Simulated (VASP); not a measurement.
Write the native input for VASP 6.6.1 that does the following.

| Property | Result |
| --- | --- |
| Task | single point |
| Functional | r2SCAN |
| Potentials or basis | VASP PAW PBE potentials, release 64 (Sn_d) |
| Cutoff | 440 eV |
| k mesh | 6 × 6 × 6 |
| Occupations | gaussian, width 0.1 eV |
| Spin | no spin polarisation |
| Dipole correction | no |
| Further INCAR settings | ALGO = Normal; EDIFF = 1e-06; NBANDS = 13 |

The system is Sn.

```
Sn
1.0
     5.76787    0.00000    0.00000
     0.00000    5.76787    0.00000
    -2.88393   -2.88393    5.66463
Sn
1
Direct
  0.50000 0.50000 0.00000
```

The input as run:

POSCAR

```
Sn
1.0
    5.7678660000      0.0000000000      0.0000000000
    0.0000000000      5.7678660000      0.0000000000
   -2.8839330000     -2.8839330000      5.6646330000
Sn
1
Direct
    0.5000000000      0.5000000000      0.0000000000
```

INCAR.step1

```
SYSTEM = Sn
PREC     = Accurate       ! precision mode
ENCUT    = 440            ! plane-wave cutoff, eV
ISMEAR   = 0              ! smearing method
SIGMA    = 0.1            ! smearing width, eV
LREAL    = .FALSE.        ! projectors in reciprocal space
LASPH    = .TRUE.         ! aspherical terms in the spheres
NELM     = 120            ! most SCF steps
NBANDS   = 13             ! bands
GGA      = PE             ! functional
ALGO     = Normal         ! electronic algorithm
EDIFF    = 1E-5           ! SCF threshold, eV
LWAVE    = .TRUE.         ! write WAVECAR
LCHARG   = .FALSE.        ! write CHGCAR
GGA_COMPAT= .FALSE.
```

INCAR.step2

```
SYSTEM = Sn
PREC     = Accurate       ! precision mode
ENCUT    = 440            ! plane-wave cutoff, eV
EDIFF    = 1E-6           ! SCF threshold, eV
ISMEAR   = 0              ! smearing method
SIGMA    = 0.1            ! smearing width, eV
LREAL    = .FALSE.        ! projectors in reciprocal space
LASPH    = .TRUE.         ! aspherical terms in the spheres
NELM     = 120            ! most SCF steps
ALGO     = Normal         ! electronic algorithm
ISIF     = 2              ! what is computed and relaxed
LWAVE    = .FALSE.        ! write WAVECAR
LCHARG   = .FALSE.        ! write CHGCAR
METAGGA  = R2SCAN         ! meta-GGA
LMIXTAU  = .TRUE.       
NBANDS   = 13             ! bands
ISTART   = 1            
GGA_COMPAT= .FALSE.
```

KPOINTS

```
regular mesh
0
G
  6 6 6
  0 0 0
```

Potentials or basis: VASP PAW PBE potentials, release 64 (Sn_d).

Launch:

```bash
$ cat potpaw_PBE.64/Sn_d/POTCAR > POTCAR
$ cp INCAR.step1 INCAR
$ mpirun -np 1 vasp_std > vasp.out
$ cp INCAR.step2 INCAR
$ mpirun -np 1 vasp_std > vasp.out
```

It gave:

| Item | Value |
| --- | --- |
| Pressure | -0.9 GPa |
| Band gap on the k mesh | zero (bands 7 and 8 overlap by 0.34 eV) |

Caveat: the PAW data sets were made with another functional, which shifts forces and pressure a little; spin-orbit coupling is left out, which moves the levels of the heavy elements.

Wall time 4 min on 1 thread of Intel Xeon 8481C (shared host), peak memory 0.3 GiB.
